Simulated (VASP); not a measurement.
**Ru: single point with RPBE**

The system is Ru.

```
Ru
1.0
     2.75926    0.00000    0.00000
    -1.37963    2.38959    0.00000
     0.00000    0.00000    8.85802
Ru
4
Cartesian
  0.0000 0.0000 8.8580
  0.0000 0.0000 4.4290
  0.0000 1.5931 2.2145
  1.3796 0.7965 6.6435
```

```
Program             : VASP 6.6.1
Task                : single point
Functional          : RPBE
Potentials or basis : VASP PAW PBE potentials, release 64 (Ru_pv)
Cutoff              : 520 eV
k mesh              : 15 × 15 × 4
Occupations         : fermi-dirac, width 0.1 eV
Spin                : no spin polarisation
```

```yaml
Pressure: -10.6 GPa
Band_gap_on_the_k_mesh: zero (bands 28 and 29 overlap by 2.48 eV)
```

Stress tensor (GPa, compression positive):
```
-10.75   0.00   0.00
  0.00 -10.75   0.00
  0.00   0.00 -10.16
```

Levels at points of the mesh, in eV from the Fermi level:
```csv
k point,band 26,band 27,band 28,band 29,band 30,band 31
"(0.00, 0.00, 0.00)",-1.91,-1.91,-0.74,-0.74,-0.09,-0.09
"(0.00, 0.00, 0.50)",-2.17,-0.61,-0.61,-0.37,-0.37,-0.37
```

Run time: 2.2 min on 1 thread of Intel(R) Xeon(R) Platinum 8259CL CPU @ 2.50GHz (Skylake/Cascade Lake), on a shared host, peak memory 0.26 GiB.

Caveat: the cell stands under tension; the PAW data sets were made with another functional, which shifts forces and pressure a little.
